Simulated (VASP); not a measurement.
# Hf3WSe2 (an interface model) in VASP: relaxation of the atoms with PBEsol+D4

Aim: the relaxation of the atoms of Hf3WSe2 (an interface model) with PBEsol+D4.

Program: VASP 6.6.1. These are calculated values, not measurements. Logs are shortened: lines on timing, memory, paths and dates and some standing lists are left out, and cuts for length are marked.

### Step 1. The cell of the first run

The cell holds layers of an interface, 6 atoms: a = 3.250 Å, b = 3.250 Å, c = 25.235 Å, α = 90.00°, β = 90.00°, γ = 120.00°.

### Step 2. Relaxation of the atoms, PBEsol+D4

The input, INCAR:

```
SYSTEM = Hf3WSe2
  PREC = Accurate
  ENCUT = 450
  EDIFF = 1E-7
  ISMEAR = 1
  SIGMA = 0.1
  LREAL = .False.
  LASPH = .True.
  NELM = 120
  ALGO = Normal
  ISIF = 2
  LWAVE = .False.
  LCHARG = .False.
  LDIPOL = .True.
  IDIPOL = 3
  DIPOL = 0.5 0.5 0.507
  GGA = PS
  IVDW = 13
  IBRION = 2
  NSW = 80
  EDIFFG = -0.02
  GGA_COMPAT = .False.
  NELMIN = 4
  NELMDL = -8
```

The input, KPOINTS:

```
Automatic mesh
0
Gamma
  12 12 1
  0 0 0
```

The input, POSCAR:

```
Hf3WSe2
1.0
    3.2499153270      0.0000000000      0.0000000000
   -1.6249576635      2.8145092333      0.0000000000
    0.0000000000      0.0000000000     25.2353358411
Hf Se W
3 2 1
Selective dynamics
Direct
    0.6666666667      0.3333333333      0.2773888188  F F F
    0.3333333333      0.6666666667      0.3701473285  T T T
    0.6666666667      0.3333333333      0.4660537481  T T T
    0.6666666667      0.3333333333      0.5750524787  T T T
    0.6666666667      0.3333333333      0.7091479869  T T T
    0.0000000000      1.0000000000      0.6428164491  T T T
```

Potentials or basis: VASP PAW PBE potentials, release 64 (Hf_pv, Se, W_sv).

Command:

```console
$ cat potpaw_PBE.64/Hf_pv/POTCAR potpaw_PBE.64/Se/POTCAR potpaw_PBE.64/W_sv/POTCAR > POTCAR
$ mpirun -np 1 vasp_std > vasp.out
```

OUTCAR:

```text
SYSTEM = Hf3WSe2
   PREC = Accurate
   ENCUT = 450
   EDIFF = 1E-7
   ISMEAR = 1
   LREAL = .False.
   LASPH = .True.
   NELM = 120
   ISIF = 2
   GGA = PS
   IVDW = 13
   IBRION = 2
   NSW = 80
   EDIFFG = -0.02
   NELMIN = 4
   NELMDL = -8

 ion  position               nearest neighbor table
   1  0.667  0.333  0.277-   2 3.00   2 3.00   2 3.00
   2  0.333  0.667  0.370-   1 3.00   1 3.00   1 3.00   3 3.06   3 3.06   3 3.06
   3  0.667  0.333  0.466-   4 2.75   2 3.06   2 3.06   2 3.06
   4  0.667  0.333  0.575-   6 2.54   6 2.54   6 2.54   3 2.75
   5  0.667  0.333  0.709-   6 2.51   6 2.51   6 2.51
   6  0.000  0.000  0.643-   5 2.51   5 2.51   5 2.51   4 2.54   4 2.54   4 2.54

  LATTYP: Found a hexagonal cell.
 ALAT       =     3.2499153270
 C/A-ratio  =     7.7649210216

  Lattice vectors:

 A1 = (   3.2499153270,   0.0000000000,   0.0000000000)
 A2 = (  -1.6249576635,   2.8145092333,   0.0000000000)
 A3 = (   0.0000000000,   0.0000000000,  25.2353358411)

Analysis of symmetry for initial positions (statically):
=====================================================================
 Subroutine PRICEL returns:
 Original cell was already a primitive cell.

 Routine SETGRP: Setting up the symmetry group for a
 hexagonal supercell.

 Subroutine GETGRP returns: Found  6 space group operations
 (whereof  6 operations were pure point group operations)
 out of a pool of 24 trial point group operations.

The static configuration has the point symmetry C_3v.

Analysis of symmetry for dynamics (positions and initial velocities):
=====================================================================
 Subroutine PRICEL returns:
 Original cell was already a primitive cell.

 Routine SETGRP: Setting up the symmetry group for a
 hexagonal supercell.

 Subroutine GETGRP returns: Found  6 space group operations
 (whereof  6 operations were pure point group operations)
 out of a pool of 24 trial point group operations.

The dynamic configuration has the point symmetry C_3v.

Analysis of constrained symmetry for selective dynamics:
=====================================================================
 Subroutine PRICEL returns:
 Original cell was already a primitive cell.

 Routine SETGRP: Setting up the symmetry group for a
 hexagonal supercell.

 Subroutine GETGRP returns: Found  6 space group operations
 (whereof  6 operations were pure point group operations)
 out of a pool of 24 trial point group operations.

[... 103 lines left out ...]
   LREAL  =      F    real-space projection
   EDIFFG = -.2E-01   stopping-criterion for IOM
   NSW    =     80    number of steps for IOM
   IBRION =      2    ionic relax: 0-MD 1-quasi-New 2-CG
   NFREE  =      1    steps in history (QN), initial steepest desc. (CG)
   ISIF   =      2    stress and relaxation
   ISYM   =      2    0-nonsym 1-usesym 2-fastsym
   POTIM  = 0.5000    time-step for ionic-motion
   TEBEG  =    0.0;   TEEND  =   0.0 temperature during run
   PSTRESS=    0.0 pullay stress
   NELECT =      56.0000    total number of electrons
   NUPDOWN=      -1.0000    fix difference up-down
   EMIN   =  10.00;   EMAX   =-10.00  energy-range for DOS
   EFERMI =   0.00;   METHOD = LEGACY
   ISMEAR =     1;   SIGMA  =   0.10  broadening in eV -4-tet -1-fermi 0-gaus
   EFERMI_NEDOS =   21; number of points for ismear=-14 and -15
   IALGO  =     38    algorithm
   IMIX   =      4    mixing-type and parameters
     AMIX     =   0.40;   BMIX     =  1.00
     AMIX_MAG =   1.60;   BMIX_MAG =  1.00
  volume/ion in A,a.u.               =      38.47       259.61
  Fermi-wavevector in a.u.,A,eV,Ry     =   1.021040  1.929486 14.184392  1.042523
  Thomas-Fermi vector in A             =   2.154643
   LORBIT       =      0    0 simple, 1 ext, 2 COOP (PROOUT), +10 PAW based schemes
   GGA     = PS    functional components
   LHFCALC =     F    Hartree Fock is set to
   AEXX    =    0.0000 exact exchange contribution
   IVDW    =    13    specifies the selected vdW correction
   LEPSILON=     F    determine dielectric tensor
   LRPA    =     F    only Hartree local field effects (RPA)
 conjugate gradient relaxation of ions
 non-spin polarized calculation
 Methfessel and Paxton  Order N= 1 SIGMA  =   0.10
  energy-cutoff  :      450.00
  volume of cell :      230.83
 maximum number of plane-waves:      5043
 NGX is ok and might be reduce to    24
   NGX = 11   NGY = 11   NGZ = 87

 dipolmoment           0.000000      0.000000      0.003276 electrons x Angstroem

--------------------------------------- Ionic step        1  -------------------------------------------

 number of electron      56.0000000 magnetization

 Free energy of the ion-electron system (eV)
  ---------------------------------------------------
  ext. energy  EPLUGINS =         0.00000000
  ---------------------------------------------------
  free energy    TOTEN  =       -53.07548461 eV

  energy without entropy =      -53.07208284  energy(sigma->0) =      -53.07435068

------------------------ aborting loop because EDIFF is reached ----------------------------------------

  DFT-D4 for vdW energy calculation

  Edisp (eV):   -1.00529
[... 211 lines left out ...]
--------------------------------------- Ionic step        6  -------------------------------------------

 number of electron      55.9999999 magnetization

 dipolmoment           0.000000      0.000000     -0.013931 electrons x Angstroem

 Free energy of the ion-electron system (eV)
  ---------------------------------------------------
  ext. energy  EPLUGINS =         0.00000000
  ---------------------------------------------------
  free energy    TOTEN  =       -53.07675170 eV

  energy without entropy =      -53.07329272  energy(sigma->0) =      -53.07559871

 E-fermi :   1.3076     XC(G=0):  -6.7410

 val. band max:        1.3075776595   @ k =   0.4167   0.0833   0.0000
 cond. band min:       1.3098805534   @ k =   0.3333   0.3333   0.0000
 fundamental gap:      0.0023028939
 Fermi energy:         1.3076436175

 k-point     1 :       0.0000    0.0000    0.0000
  band No.  band energies     occupation
      1     -73.5502      2.00000
      2     -37.8122      2.00000
      3     -37.6721      2.00000
      4     -37.6721      2.00000
      5     -29.6804      2.00000
      6     -29.4738      2.00000
[... 673 lines left out ...]
     32       1.8868     -0.00000
     33       2.1651     -0.00000

------------------------ aborting loop because EDIFF is reached ----------------------------------------

 vacuum level on the upper side and lower side of the slab       (xc-potential included)        -0.287        -0.088

  DFT-D4 for vdW energy calculation

  Edisp (eV):   -1.00482

  FORCE on cell =-STRESS in cart. coord.  units (eV):
  Direction    XX          YY          ZZ          XY          YZ          ZX
  --------------------------------------------------------------------------------------
  -------------------------------------------------------------------------------------
  Total      -4.96121    -4.96121    -0.15209    -0.00000     0.00000     0.00000
  in kB     -34.43615   -34.43615    -1.05567    -0.00000     0.00000     0.00000
  external pressure =      -23.31 kB  Pullay stress =        0.00 kB
[... 21 lines left out ...]
  FREE ENERGIE OF THE ION-ELECTRON SYSTEM (eV)
  ---------------------------------------------------
  free  energy   TOTEN  =       -54.0815727287 eV

  energy  without entropy=      -54.0781137413  energy(sigma->0) =      -54.08041973

 reached required accuracy - stopping structural energy minimisation

 vacuum level on the upper side and lower side of the slab         5.337         5.541
```

OSZICAR:

```text
N       E                     dE             d eps       ncg     rms          rms(c)
DAV:   1     0.335614794709E+03    0.33561E+03   -0.29328E+04  1614   0.134E+03
DAV:   2    -0.294778187633E+02   -0.36509E+03   -0.36001E+03  1486   0.340E+02
[... 141 lines left out ...]
DAV:   1    -0.530767497421E+02    0.71539E-05   -0.34262E-04  1306   0.135E-01    0.148E-02
DAV:   2    -0.530767713008E+02   -0.21559E-04   -0.17874E-04  1604   0.393E-02    0.105E-01
DAV:   3    -0.530767541687E+02    0.17132E-04   -0.25316E-04  1640   0.294E-02    0.378E-02
DAV:   4    -0.530767517901E+02    0.23787E-05   -0.27270E-05  1572   0.112E-02    0.534E-03
DAV:   5    -0.530767517899E+02    0.19190E-09   -0.46920E-06  1361   0.555E-03    0.103E-02
DAV:   6    -0.530767516292E+02    0.16065E-06   -0.15881E-06  1207   0.295E-03    0.154E-03
DAV:   7    -0.530767517045E+02   -0.75323E-07   -0.80368E-07  1122   0.208E-03
   6 F= -.54081573E+02 E0= -.54080420E+02  d E =-.548779E-04
```

CONTCAR:

```text
Hf3WSe2
   1.00000000000000
     3.2499153270000001    0.0000000000000000    0.0000000000000000
    -1.6249576635000000    2.8145092332999999    0.0000000000000000
     0.0000000000000000    0.0000000000000000   25.2353358410999995
  Hf              Se              W
     3     2     1
Selective dynamics
Direct
     0.6666666667000030    0.3333333332999970    0.2773888187999987   F   F   F
     0.3333333332999970    0.6666666667000030    0.3698443025745976   T   T   T
     0.6666666667000030    0.3333333332999970    0.4661611488908003   T   T   T
     0.6666666667000030    0.3333333332999970    0.5748339579249525   T   T   T
     0.6666666667000030    0.3333333332999970    0.7093135239985293   T   T   T
     0.0000000000000000    0.0000000000000000    0.6428287490946171   T   T   T

  0.00000000E+00  0.00000000E+00  0.00000000E+00
  0.00000000E+00  0.00000000E+00  0.00000000E+00
  0.00000000E+00  0.00000000E+00  0.00000000E+00
  0.00000000E+00  0.00000000E+00  0.00000000E+00
  0.00000000E+00  0.00000000E+00  0.00000000E+00
  0.00000000E+00  0.00000000E+00  0.00000000E+00
```

It took 22 min on 1 thread of Intel Xeon Platinum 8488C (Sapphire Rapids), shared host; peak memory 0.39 GiB.

Results:

| Quantity | Value |
| --- | --- |
| Free energy | -54.0816 eV |
| Energy gained by relaxing | 0.1 meV/atom |
| Ionic steps | 6 |
| Band gap on the k mesh | zero (bands 28 and 29 overlap by 1.29 eV) |
| Dispersion energy per atom | -0.167 eV |

Step by step:
```csv
step,energy change (eV),largest force on free atoms (eV/Å),pressure (GPa)
1,0.0000,0.0894,-2.23
2,-0.0007,0.0459,-2.31
3,-0.0007,0.0336,-2.34
4,-0.0007,0.0318,-2.34
5,-0.0008,0.0257,-2.33
6,-0.0008,0.0199,-2.33
```

Final structure:
```cif
data_structure
_symmetry_space_group_name_H-M 'P 1'
_symmetry_Int_Tables_number 1
_cell_length_a 3.2499
_cell_length_b 3.2499
_cell_length_c 25.2353
_cell_angle_alpha 90.000
_cell_angle_beta 90.000
_cell_angle_gamma 120.000
_cell_volume 230.83
loop_
_atom_site_label
_atom_site_type_symbol
_atom_site_fract_x
_atom_site_fract_y
_atom_site_fract_z
_atom_site_occupancy
Hf1 Hf 0.66667 0.33333 0.27739 1
Hf2 Hf 0.33333 0.66667 0.36984 1
Hf3 Hf 0.66667 0.33333 0.46616 1
Se1 Se 0.66667 0.33333 0.57483 1
Se2 Se 0.66667 0.33333 0.70931 1
W1 W 0.00000 0.00000 0.64283 1
```

Levels at points of the mesh, in eV from the Fermi level:
```csv
k point,band 24,band 25,band 26,band 27,band 28,band 29,band 30,band 31,band 32,band 33
"(0.00, 0.00, 0.00)",-2.10,-1.69,0.01,1.01,1.01,1.09,1.12,1.12,1.67,1.67
"(0.50, 0.00, 0.00)",-2.16,-1.91,-1.21,-1.00,0.02,0.54,1.07,1.47,1.63,1.78
```

Caveat: the PAW data sets were made with another functional, which shifts forces and pressure a little; spin-orbit coupling is left out, which moves the levels of the heavy elements.
